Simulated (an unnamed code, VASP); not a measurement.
## One calculation of BW3, two programs

```
B W
1.0
     4.80880    0.00000    0.00000
     0.00000    4.80880    0.00000
     0.00000    0.00000    4.80880
B W
2 6
Direct
  0.00000 0.00000 0.00000
  0.50000 0.50000 0.50000
  0.25000 0.00000 0.50000
  0.50000 0.75000 0.00000
  0.75000 0.00000 0.50000
  0.50000 0.25000 0.00000
  0.00000 0.50000 0.75000
  0.00000 0.50000 0.25000
```

Alike in both runs: task single point; functional PBE; k mesh 8 × 8 × 8; occupations gaussian, width 0.1 eV; no spin polarisation.

|  | VASP | unnamed code |
| --- | --- | --- |
| version | VASP 6.6.1 | unnamed code |
| potentials or method | VASP PAW PBE potentials, release 64 (B_h, W_sv) | scalar-relativistic, plane waves, PAW |
| plane-wave cutoff (eV) | 1230 | 420 |
| valence electrons in the cell | 90 | 90 |

|  | VASP | unnamed code | unnamed code less VASP |
| --- | --- | --- | --- |
| gap on the k mesh at the Fermi level (eV) | none | none | - |
| pressure (GPa) | 1.1 | 0.0 | -1.11 |

A gap of «none» marks a metal or a gap that the smearing closes. The functional is the same, so the differences come from potentials, cutoffs and numerics.

Neither program's run includes spin-orbit coupling.

How long it took:

- unnamed code: 140 s of wall time on 1 thread of an Arm Neoverse V1, started by `dft run input.yaml --threads 1 --pin off --max-ram 2560MiB --backend cpu --events-out ev --progress --plain --runs-dir out`.

Each time is that of a single run on a host shared with other jobs, which can slow it. A run may also have computed things that aren't shown. The unnamed code was a development build.
